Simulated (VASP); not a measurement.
Input of a VASP 6.6.1 run:

INCAR

```
SYSTEM = CaS
ALGO     = Normal         ! electronic algorithm
EDIFF    = 1E-6           ! SCF threshold, eV
ENCUT    = 500            ! plane-wave cutoff, eV
GGA      = PE             ! functional
GGA_COMPAT= .False.      
ISIF     = 2              ! what is computed and relaxed
ISMEAR   = 0              ! smearing method
LASPH    = .True.         ! aspherical terms in the spheres
LCHARG   = .False.        ! write CHGCAR
LREAL    = .False.        ! projectors in reciprocal space
LWAVE    = .False.        ! write WAVECAR
NBANDS   = 15             ! bands
NELM     = 120            ! most SCF steps
PREC     = Accurate       ! precision mode
SIGMA    = 0.01           ! smearing width, eV
```

Contents of KPOINTS:

```
k-points
0
Gamma
  3 3 3
  0 0 0
```

File POSCAR:

```
CaS
1.0
    0.0000000000      2.6893801900      2.6893801900
    2.6893801900      0.0000000000      2.6893801900
    2.6893801900      2.6893801900      0.0000000000
Ca S
1 1
Direct
    0.0000000000      0.0000000000      0.0000000000
    0.5000000000      0.5000000000      0.5000000000
```

Potentials or basis: VASP PAW PBE potentials, release 64 (Ca_sv, S).

Launch:

```bash
$ cat potpaw_PBE.64/Ca_sv/POTCAR potpaw_PBE.64/S/POTCAR > POTCAR
$ mpirun -np 1 vasp_std > vasp.out
```

Task: Predict the band gap on the k mesh.

Result: 2.22 eV, indirect (least direct gap 3.04 eV).

Task: Predict the pressure.

Result: 16.2 GPa.

Caveat: the k points lie up to 0.67 Å⁻¹ apart. PBE gaps usually lie below the measured ones, often by a third to a half.

Time and hardware: the PBE single point behind this (2 atoms in its input) needed 5.9 s of wall time on one MPI rank of Intel Xeon Platinum 8375C (Ice Lake). The host was shared with other jobs, which can slow a run.
